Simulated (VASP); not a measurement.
HfO2: single point with PBE

HfO2:

```
Hf O
1.0
    -0.89291    5.21249    5.27760
     4.26871    0.00000    5.27256
     5.16162    5.21249   -0.00503
Hf O
8 16
Direct
  0.44473 0.26436 0.01209
  0.94473 0.76436 0.51209
  0.01069 0.77954 0.94469
  0.51069 0.27954 0.44469
  0.05527 0.23564 0.48791
  0.55527 0.73564 0.98791
  0.48931 0.72046 0.55531
  0.98931 0.22046 0.05531
  0.13330 0.84220 0.60759
  0.63330 0.34220 0.10759
  0.10817 0.41721 0.13332
  0.60817 0.91721 0.63332
  0.36670 0.65780 0.89241
  0.86670 0.15780 0.39241
  0.39183 0.08279 0.36668
  0.89183 0.58279 0.86668
  0.30185 0.02925 0.04563
  0.80185 0.52925 0.54563
  0.04839 0.12041 0.80200
  0.54839 0.62041 0.30200
  0.19815 0.47075 0.45437
  0.69815 0.97075 0.95437
  0.45161 0.37959 0.69800
  0.95161 0.87959 0.19800
```

```yaml
Program: VASP 6.6.1
Task: single point
Functional: PBE
Potentials_or_basis: VASP PAW PBE potentials, release 64 (Hf_pv, O)
Cutoff: 600 eV
k_mesh: 1 × 1 × 1
Occupations: fermi-dirac, width 0.01 eV
Spin: no spin polarisation
```

The pressure is -3.9 GPa and the largest force is 0.234 eV/Å.

Forces on the atoms (eV/Å):
```
Hf   0.049 -0.155  0.057
Hf   0.049 -0.155  0.057
Hf  -0.060  0.004  0.086
Hf  -0.060  0.004  0.086
Hf  -0.049  0.155 -0.057
Hf  -0.049  0.155 -0.057
Hf   0.060 -0.004 -0.086
Hf   0.060 -0.004 -0.086
O    0.179  0.098 -0.114
O    0.179  0.098 -0.114
O   -0.158  0.122  0.030
O   -0.158  0.122  0.030
O   -0.179 -0.098  0.114
O   -0.179 -0.098  0.114
O    0.158 -0.122 -0.030
O    0.158 -0.122 -0.030
O    0.097  0.120 -0.127
O    0.097  0.120 -0.127
O   -0.042 -0.060  0.200
O   -0.042 -0.060  0.200
O   -0.097 -0.120  0.127
O   -0.097 -0.120  0.127
O    0.042  0.060 -0.200
O    0.042  0.060 -0.200
```

Stress tensor (GPa, compression positive):
```
-4.45 -0.24  0.98
-0.24 -1.79  0.27
 0.98  0.27 -5.56
```

Levels at points of the mesh, in eV from the Fermi level:
```csv
k point,band 85,band 86,band 87,band 88,band 89,band 90,band 91,band 92
"(0.00, 0.00, 0.00)",-0.98,-0.74,-0.53,-0.32,4.04,4.40,4.44,4.74
```

Run time: 2.2 min on 1 thread of Intel Xeon 8481C (shared host), peak memory 0.43 GiB.

Caveat: the k points lie up to 1.11 Å⁻¹ apart, too coarse for converged energies, forces and pressures; spin-orbit coupling is left out, which moves the levels of the heavy elements.
